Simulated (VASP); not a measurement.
Input of a VASP 6.6.1 run:

The input INCAR:

```
SYSTEM = Be
ALGO = Normal
EDIFF = 1E-6
ENCUT = 600
GGA = PS
GGA_COMPAT = .FALSE.
ISIF = 2
ISMEAR = -1
LASPH = .TRUE.
LCHARG = .FALSE.
LREAL = .FALSE.
LWAVE = .FALSE.
NBANDS = 7
NELM = 120
PREC = Accurate
SIGMA = 0.05
```

Contents of KPOINTS:

```
k-points
0
G
  25 25 25
  0 0 0
```

File POSCAR:

```
Be
1.0
    0.0000000000      1.3313014533      1.3313014533
    1.3313014533      0.0000000000      1.3313014533
    1.3313014533      1.3313014533      0.0000000000
Be
1
Direct
    0.0000000000      0.0000000000      0.0000000000
```

Potentials or basis: VASP PAW PBE potentials, release 64 (Be).

Run with:

```console
$ cat potpaw_PBE.64/Be/POTCAR > POTCAR
$ mpirun -np 1 vasp_std > vasp.out
```

(1) Estimate the pressure.

(2) What does it give for the band gap on the k mesh?

## Answers

(1) 143.7 GPa.

(2) zero (bands 1 and 2 overlap by 1.14 eV).

Caveat: the cell stands under pressure; the PAW data sets were made with another functional, which shifts forces and pressure a little.

The PBEsol single point behind this took 8.6 s of wall time on one MPI rank of Intel Xeon 8481C. The host was shared with other jobs.
